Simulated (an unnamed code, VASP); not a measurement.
**K2S: VASP beside the unnamed code**

```
K S
1.0
     0.00000    3.70272    3.70272
     3.70272    0.00000    3.70272
     3.70272    3.70272    0.00000
K S
2 1
Cartesian
  1.8514 1.8514 1.8514
  5.5541 5.5541 5.5541
  0.0000 0.0000 0.0000
```

Alike in both runs: task single point; functional PBE-based screened hybrid with a share of 0.05 of exact exchange and HFSCREEN = 0.3; k mesh 4 × 4 × 4; no spin polarisation.

```csv
,VASP,unnamed code
version,VASP 6.6.1,unnamed code
potentials or method,"VASP PAW PBE potentials, release 64 (K_sv, S)",plane waves
plane-wave cutoff (eV),400,420
occupations,"gaussian, width 0.01 eV",fixed
valence electrons in the cell,24,24
```

|  | VASP | unnamed code | unnamed code less VASP |
| --- | --- | --- | --- |
| gap on the k mesh at the Fermi level (eV) | 2.52 | 2.52 | +0.002 |
| pressure (GPa) | 0.4 | 0.4 | -0.05 |

VASP's potentials were made for PBE, not for PBE-based screened hybrid. The unnamed code's warnings: stress exchange threshold loose, stress scf threshold loose.

Time and hardware:

|  | VASP | unnamed code |
| --- | --- | --- |
| wall time | not given | 9.4 s |
| run on | 1 core | 4 threads |
| processor | AMD EPYC 7R13 (Zen 3) | not recorded |
| launch command | `mpirun -np 1 vasp_std > vasp.out` | `dft run input.yaml --threads 4 --pin off --max-ram 3686MiB --backend cpu --events-out ev --progress --plain --runs-dir out` |

Each run was timed once on a host shared with other jobs, which can slow it. A time includes anything else that the run computed. The unnamed code was a development build.
